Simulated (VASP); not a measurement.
Here is a VASP 6.6.1 calculation.

The input INCAR:

```
PREC = Accurate
ENCUT = 500
EDIFF = 1E-6
ISMEAR = 0
SIGMA = 0.01
LREAL = F
LASPH = T
NELM = 120
ALGO = Normal
ISIF = 2
LWAVE = F
LCHARG = F
NBANDS = 36
GGA_COMPAT = F
```

Contents of KPOINTS:

```
regular mesh
0
Gamma
  2 2 1
```

POSCAR

```
HgTe
1.0
    4.6629260000      0.0000000000      0.0000000000
   -2.3314630000      4.0382120000      0.0000000000
    0.0000000000      0.0000000000     10.4080030000
Hg Te
3 3
Direct
    0.6883190000      0.6883190000      0.0000000000
    0.3116810000      0.0000000000      0.6666666667
    0.0000000000      0.3116810000      0.3333333333
    0.5137170000      0.5137170000      0.5000000000
    0.4862830000      0.0000000000      0.1666666667
    0.0000000000      0.4862830000      0.8333333333
```

Potentials or basis: VASP PAW LDA potentials, release 64 (Hg, Te).

Launch:

```bash
$ cat potpaw_LDA.64/Hg/POTCAR potpaw_LDA.64/Te/POTCAR > POTCAR
$ mpirun -np 1 vasp_std > vasp.out
```

Question: Predict the pressure.

Answer: -0.5 GPa.

Question: Predict the band gap on the k mesh.

Answer: 0.72 eV.

Stress tensor (GPa, compression positive):
```
 0.56  0.00  0.00
 0.00  0.56  0.00
 0.00  0.00 -2.56
```

Caveat: the k points lie up to 0.78 Å⁻¹ apart; spin-orbit coupling is left out, which moves the levels of the heavy elements. A k mesh can miss the band edges.

Cost: the LDA single point behind this (6 atoms in its input) took 13 s of wall time on one MPI rank of Intel Xeon 8481C. The host was shared with other jobs, which can slow a run.
